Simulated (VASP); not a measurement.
# Bi (P6_3/mmc) in VASP: a series of runs

The runs below take Bi through single point, with PBEsol.

Everything below comes from runs of VASP 6.6.1. Logs are shortened: lines on timing, memory, paths and dates and some standing lists are left out, and cuts for length are marked.

## 1. The cell of the first run

The structure is hexagonal, space group P6_3/mmc (No. 194). Conventional cell: a = 3.023 Å, b = 3.023 Å, c = 4.694 Å, α = 90.00°, β = 90.00°, γ = 120.00°. Bi (site symmetry -6m2) has 12 Bi at 2.93 to 3.02 Å within 3.9 Å.

This isn't the form of Bi at room conditions, which is rhombohedral.

## 2. Single point, PBEsol

Contents of INCAR:

```
PREC     = Accurate       # precision mode
ENCUT    = 520            # plane-wave cutoff, eV
EDIFF    = 1E-6           # SCF threshold, eV
ISMEAR   = 0              # smearing method
SIGMA    = 0.1            # smearing width, eV
LREAL    = False          # projectors in reciprocal space
LASPH    = True           # aspherical terms in the spheres
NELM     = 60             # most SCF steps
ALGO     = Normal         # electronic algorithm
ISIF     = 2              # what is computed and relaxed
LWAVE    = False          # write WAVECAR
LCHARG   = False          # write CHGCAR
GGA      = PS             # functional
NBANDS   = 22             # bands
```

Contents of KPOINTS:

```
Automatic mesh
0
Gamma
  6 6 4
```

Contents of POSCAR:

```
Bi
1.0
    3.0233534626      0.0000000000      0.0000000000
   -1.5116767313      2.6183009032      0.0000000000
    0.0000000000      0.0000000000      4.6942735627
Bi
2
Direct
    0.3333333333      0.6666666667      0.2500000000
    0.6666666667      0.3333333333      0.7500000000
```

Potentials or basis: VASP PAW PBE potentials, release 64 (Bi_d).

The run is started by

```
> cat potpaw_PBE.64/Bi_d/POTCAR > POTCAR
> mpirun -np 1 vasp_std > vasp.out
```

OUTCAR:

```text
PREC = Accurate
   ENCUT = 520
   EDIFF = 1E-6
   ISMEAR = 0
   LREAL = False
   LASPH = True
   NELM = 60
   ISIF = 2
   GGA = PS

 ion  position               nearest neighbor table
   1  0.333  0.667  0.250-   2 2.93   2 2.93   2 2.93   2 2.93   2 2.93   2 2.93
   2  0.667  0.333  0.750-   1 2.93   1 2.93   1 2.93   1 2.93   1 2.93   1 2.93

  LATTYP: Found a hexagonal cell.
 ALAT       =     3.0233534626
 C/A-ratio  =     1.5526711054

  Lattice vectors:

 A1 = (   3.0233534626,   0.0000000000,   0.0000000000)
 A2 = (  -1.5116767313,   2.6183009032,   0.0000000000)
 A3 = (   0.0000000000,   0.0000000000,   4.6942735627)

Analysis of symmetry for initial positions (statically):
=====================================================================
 Subroutine PRICEL returns:
 Original cell was already a primitive cell.

 Routine SETGRP: Setting up the symmetry group for a
 hexagonal supercell.

 Subroutine GETGRP returns: Found 24 space group operations
 (whereof 12 operations were pure point group operations)
 out of a pool of 24 trial point group operations.

The static configuration has the point symmetry D_3d.
 The point group associated with its full space group is D_6h.

Analysis of symmetry for dynamics (positions and initial velocities):
=====================================================================
 Subroutine PRICEL returns:
 Original cell was already a primitive cell.

 Routine SETGRP: Setting up the symmetry group for a
 hexagonal supercell.

 Subroutine GETGRP returns: Found 24 space group operations
 (whereof 12 operations were pure point group operations)
 out of a pool of 24 trial point group operations.

The dynamic configuration has the point symmetry D_3d.
 The point group associated with its full space group is D_6h.

 Subroutine INISYM returns: Found 24 space group operations
 (whereof 12 operations are pure point group operations),
 and found     1 'primitive' translations

----------------------------------------------------------------------------------------

                                     Primitive cell

  volume of cell :      37.1601

  direct lattice vectors                    reciprocal lattice vectors
     3.023353463  0.000000000  0.000000000     0.330758548  0.190963536  0.000000000
    -1.511676731  2.618300903  0.000000000     0.000000000  0.381927073  0.000000000
     0.000000000  0.000000000  4.694273563     0.000000000  0.000000000  0.213025506

  length of vectors
     3.023353463  3.023353463  4.694273563     0.381927073  0.381927073  0.213025506

  position of ions in fractional coordinates (direct lattice)
     0.333333333  0.666666667  0.250000000
     0.666666667  0.333333333  0.750000000

  ion indices of the primitive-cell ions
   primitive index   ion index
                 1           1
                 2           2

----------------------------------------------------------------------------------------

 KPOINTS: Automatic mesh

Automatic generation of k-mesh.
 Grid dimensions read from file:
 generate k-points for:    6    6    4

 Generating k-lattice:

  Cartesian coordinates                     Fractional coordinates (reciprocal lattice)
     0.055126425  0.031827256  0.000000000     0.166666667  0.000000000  0.000000000
     0.000000000  0.063654512  0.000000000     0.000000000  0.166666667  0.000000000
     0.000000000  0.000000000  0.053256376     0.000000000  0.000000000  0.250000000

  Length of vectors
     0.063654512  0.063654512  0.053256376

  Shift w.r.t. Gamma in fractional coordinates (k-lattice)
     0.000000000  0.000000000  0.000000000

 Subroutine IBZKPT returns following result:
 ===========================================

 Found     21 irreducible k-points:

 Following reciprocal coordinates:
            Coordinates               Weight
  0.000000  0.000000  0.000000      1.000000
  0.166667 -0.000000  0.000000      6.000000
  0.333333  0.000000  0.000000      6.000000
  0.500000  0.000000  0.000000      3.000000
  0.166667  0.166667  0.000000      6.000000
  0.333333  0.166667  0.000000     12.000000
[... 13 lines left out ...]
  0.333333  0.166667  0.500000     12.000000
  0.333333  0.333333  0.500000      2.000000
   k-points           NKPTS =     21   k-points in BZ     NKDIM =     21   number of bands    NBANDS=     22
   number of dos      NEDOS =    301   number of ions     NIONS =      2
   total plane-waves  NPLWV =  20736
   dimension x,y,z NGX =    24 NGY =   24 NGZ =   36
   dimension x,y,z NGXF=    48 NGYF=   48 NGZF=   72
   ions per type =               2
   NGX,Y,Z   is equivalent  to a cutoff of  13.20, 13.20, 12.75 a.u.
   NGXF,Y,Z  is equivalent  to a cutoff of  26.39, 26.39, 25.50 a.u.
 SYSTEM =  unknown system
   PREC   = accura    normal or accurate (medium, high low for compatibility)
   ISTART =      0    job   : 0-new  1-cont  2-samecut
   ICHARG =      2    charge: 1-file 2-atom 10-const
   ISPIN  =      1    spin polarized calculation?
   LNONCOLLINEAR =      F non collinear calculations
   LSORBIT =      F    spin-orbit coupling
   LASPH  =      T    aspherical Exc in radial PAW
   ENCUT  =  520.0 eV  38.22 Ry    6.18 a.u.   5.62  5.62  8.73*2*pi/ulx,y,z
   NELM   =     60;   NELMIN=  2; NELMDL= -5     # of ELM steps
   EDIFF  = 0.1E-05   stopping-criterion for ELM
   LREAL  =      F    real-space projection
   EDIFFG = 0.1E-04   stopping-criterion for IOM
   NSW    =      0    number of steps for IOM
   IBRION =     -1    ionic relax: 0-MD 1-quasi-New 2-CG
   NFREE  =      0    steps in history (QN), initial steepest desc. (CG)
   ISIF   =      2    stress and relaxation
   ISYM   =      2    0-nonsym 1-usesym 2-fastsym
   POTIM  = 0.5000    time-step for ionic-motion
   TEBEG  =    0.0;   TEEND  =   0.0 temperature during run
   PSTRESS=    0.0 pullay stress
   NELECT =      30.0000    total number of electrons
   NUPDOWN=      -1.0000    fix difference up-down
   EMIN   =  10.00;   EMAX   =-10.00  energy-range for DOS
   EFERMI =   0.00;   METHOD = LEGACY
   ISMEAR =     0;   SIGMA  =   0.10  broadening in eV -4-tet -1-fermi 0-gaus
   EFERMI_NEDOS =   21; number of points for ismear=-14 and -15
   IALGO  =     38    algorithm
   IMIX   =      4    mixing-type and parameters
     AMIX     =   0.40;   BMIX     =  1.00
     AMIX_MAG =   1.60;   BMIX_MAG =  1.00
  volume/ion in A,a.u.               =      18.58       125.38
  Fermi-wavevector in a.u.,A,eV,Ry     =   1.524367  2.880637 31.615799  2.323696
  Thomas-Fermi vector in A             =   2.632684
   LORBIT       =      0    0 simple, 1 ext, 2 COOP (PROOUT), +10 PAW based schemes
   GGA     = PS    functional components
   LHFCALC =     F    Hartree Fock is set to
   AEXX    =    0.0000 exact exchange contribution
   IVDW    =     0    specifies the selected vdW correction
   LEPSILON=     F    determine dielectric tensor
   LRPA    =     F    only Hartree local field effects (RPA)
 non-spin polarized calculation
 Gauss-broadening in eV      SIGMA  =   0.10
  energy-cutoff  :      520.00
  volume of cell :       37.16
 maximum number of plane-waves:      1019
 NGX is ok and might be reduce to    24
   NGX = 11   NGY = 11   NGZ = 17

 number of electron      29.9999988 magnetization

 Free energy of the ion-electron system (eV)
  ---------------------------------------------------
  ext. energy  EPLUGINS =         0.00000000
  ---------------------------------------------------
  free energy    TOTEN  =        -4.31069591 eV

  energy without entropy =       -4.30313745  energy(sigma->0) =       -4.30691668

 E-fermi :  16.2395     XC(G=0): -13.1444

 val. band max:       16.2210119912   @ k =   0.0000   0.0000   0.5000
 cond. band min:      16.2743964462   @ k =   0.1667  -0.0000   0.5000
 fundamental gap:      0.0533844551
 Fermi energy:        16.2395256566

 k-point     1 :       0.0000    0.0000    0.0000
  band No.  band energies     occupation
      1      -8.0423      2.00000
      2      -7.8098      2.00000
      3      -7.7774      2.00000
      4      -7.7774      2.00000
      5      -7.7182      2.00000
      6      -7.7182      2.00000
[... 14 lines left out ...]
     21      27.6758      0.00000
     22      28.9996      0.00000

 k-point     2 :       0.1667   -0.0000    0.0000
  band No.  band energies     occupation
      1      -8.0273      2.00000
      2      -7.8592      2.00000
      3      -7.7926      2.00000
      4      -7.7819      2.00000
      5      -7.7046      2.00000
      6      -7.6376      2.00000
[... 14 lines left out ...]
     21      26.3645      0.00000
     22      27.1050      0.00000

 k-point     3 :       0.3333    0.0000    0.0000
  band No.  band energies     occupation
      1      -8.1764      2.00000
      2      -7.9736      2.00000
      3      -7.8925      2.00000
      4      -7.8350      2.00000
      5      -7.6249      2.00000
      6      -7.4719      2.00000
[... 14 lines left out ...]
     21      27.9676      0.00000
     22      28.4357      0.00000

 k-point     4 :       0.5000    0.0000    0.0000
  band No.  band energies     occupation
      1      -8.2550      2.00000
      2      -8.0761      2.00000
      3      -7.9423      2.00000
      4      -7.8680      2.00000
      5      -7.5521      2.00000
      6      -7.5362      2.00000
[... 14 lines left out ...]
     21      28.2625      0.00000
     22      28.3809      0.00000

 k-point     5 :       0.1667    0.1667    0.0000
  band No.  band energies     occupation
      1      -7.9769      2.00000
      2      -7.9485      2.00000
      3      -7.9481      2.00000
      4      -7.8355      2.00000
      5      -7.6067      2.00000
      6      -7.5321      2.00000
[... 342 lines left out ...]
 k-point    19 :       0.1667    0.1667    0.5000
  band No.  band energies     occupation
      1      -8.0151      2.00000
      2      -8.0151      2.00000
      3      -7.7656      2.00000
      4      -7.7656      2.00000
      5      -7.6410      2.00000
      6      -7.6410      2.00000
[... 14 lines left out ...]
     21      28.0548      0.00000
     22      28.0548      0.00000

 k-point    20 :       0.3333    0.1667    0.5000
  band No.  band energies     occupation
      1      -8.0613      2.00000
      2      -8.0613      2.00000
      3      -7.8228      2.00000
      4      -7.8228      2.00000
      5      -7.6056      2.00000
      6      -7.6056      2.00000
[... 14 lines left out ...]
     21      26.2444      0.00000
     22      26.2444      0.00000

 k-point    21 :       0.3333    0.3333    0.5000
  band No.  band energies     occupation
      1      -8.0391      2.00000
      2      -8.0391      2.00000
      3      -7.7066      2.00000
      4      -7.7066      2.00000
      5      -7.5297      2.00000
      6      -7.5297      2.00000
[... 14 lines left out ...]
     21      26.5671      0.00000
     22      26.5671      0.00000

------------------------ aborting loop because EDIFF is reached ----------------------------------------

  FORCE on cell =-STRESS in cart. coord.  units (eV):
  Direction    XX          YY          ZZ          XY          YZ          ZX
  --------------------------------------------------------------------------------------
  -------------------------------------------------------------------------------------
  Total       19.1921963     19.1921963     24.2150872     -0.0000000      0.0000000     -0.0000000
  in kB      827.4816771    827.4816771   1044.0462664     -0.0000000      0.0000000     -0.0000000
  external PRESSURE =     899.6698735 kB  Pullay stress =       0.0000000 kB

 VOLUME and BASIS-vectors are now :
 -----------------------------------------------------------------------------
  energy-cutoff  :      520.00
  volume of cell :       37.16
      direct lattice vectors                 reciprocal lattice vectors
     3.023353463  0.000000000  0.000000000     0.330758548  0.190963536  0.000000000
    -1.511676731  2.618300903  0.000000000     0.000000000  0.381927073  0.000000000
     0.000000000  0.000000000  4.694273563     0.000000000  0.000000000  0.213025506

 POSITION                                       TOTAL-FORCE (eV/Angst)
 -----------------------------------------------------------------------------------
     -0.00000      1.74553      1.17357        -0.000000     -0.000000      0.000000
      1.51168      0.87277      3.52071         0.000000      0.000000      0.000000
 -----------------------------------------------------------------------------------
    total drift:                               -0.000000      0.000000      0.000000

  FREE ENERGIE OF THE ION-ELECTRON SYSTEM (eV)
  ---------------------------------------------------
  free  energy   TOTEN  =        -4.3106959094 eV

  energy  without entropy=       -4.3031374524  energy(sigma->0) =       -4.30691668
```

Wall time 16 s (1 thread of Intel Xeon 8259CL, shared host); peak memory 0.15 GiB.

Results:

```yaml
Free_energy: -4.3107 eV
Pressure: 90.0 GPa
Band_gap_on_the_k_mesh: zero (bands 15 and 16 overlap by 11.52 eV)
```

Stress tensor (GPa, compression positive):
```
 82.75   0.00   0.00
  0.00  82.75   0.00
  0.00   0.00 104.40
```

Levels at points of the mesh, in eV from the Fermi level:
| k point | band 13 | band 14 | band 15 | band 16 | band 17 | band 18 |
| --- | --- | --- | --- | --- | --- | --- |
| (0.00, 0.00, 0.00) | -9.20 | 4.95 | 4.95 | 7.32 | 8.07 | 8.07 |
| (0.50, 0.00, 0.00) | -5.59 | -4.30 | -3.73 | -0.61 | -0.31 | 5.09 |
| (0.00, 0.00, 0.50) | -0.02 | -0.02 | 6.37 | 6.37 | 6.37 | 6.37 |
| (0.50, 0.00, 0.50) | -8.52 | -8.52 | 1.86 | 1.86 | 3.37 | 3.37 |

Caveat: the k points lie up to 0.40 Å⁻¹ apart, too coarse for converged energies and pressures of a metal; the PAW data sets were made with another functional, which shifts forces and pressure a little; spin-orbit coupling is left out, which moves the levels of the heavy elements.

## 3. Single point, PBEsol

This run uses another cell than the first one, of 29.78 Å³/atom.

Contents of INCAR:

```
PREC = Accurate
ENCUT = 520
EDIFF = 1E-7
ISMEAR = 0
SIGMA = 0.1
LREAL = F
LASPH = T
NELM = 60
ALGO = Normal
ISIF = 2
LWAVE = F
LCHARG = F
GGA = PS
NBANDS = 22
```

KPOINTS is that of step 2.

Contents of POSCAR:

```
Bi
1.0
    3.4527754788      0.0000000000      0.0000000000
   -1.7263877394      2.9901912782      0.0000000000
    0.0000000000      0.0000000000      5.7690614410
Bi
2
Direct
    0.3333333333      0.6666666667      0.2500000000
    0.6666666667      0.3333333333      0.7500000000
```

Potentials or basis: VASP PAW PBE potentials, release 64 (Bi_d).

The run is started by

```
> cat potpaw_PBE.64/Bi_d/POTCAR > POTCAR
> mpirun -np 1 vasp_std > vasp.out
```

Wall time 30 s (1 thread of Intel Xeon 8259CL, shared host); peak memory 0.18 GiB.

Results (log left out):

- Free energy: -8.5421 eV
- Pressure: 0.0 GPa
- Band gap on the k mesh: zero (bands 15 and 16 overlap by 7.52 eV)

Stress tensor (GPa, compression positive):
```
-0.22  0.00  0.00
 0.00 -0.22  0.00
 0.00  0.00  0.30
```

Levels at points of the mesh, in eV from the Fermi level:
```tsv
k point	band 13	band 14	band 15	band 16	band 17	band 18
(0.00, 0.00, 0.00)	-5.86	3.52	3.52	4.72	5.08	5.08
(0.50, 0.00, 0.00)	-4.97	-3.57	-2.30	-0.09	0.26	3.26
(0.00, 0.00, 0.50)	-1.58	-1.58	4.25	4.25	4.25	4.25
(0.50, 0.00, 0.50)	-5.37	-5.37	1.22	1.22	1.45	1.45
```

Caveat: the PAW data sets were made with another functional, which shifts forces and pressure a little; spin-orbit coupling is left out, which moves the levels of the heavy elements.
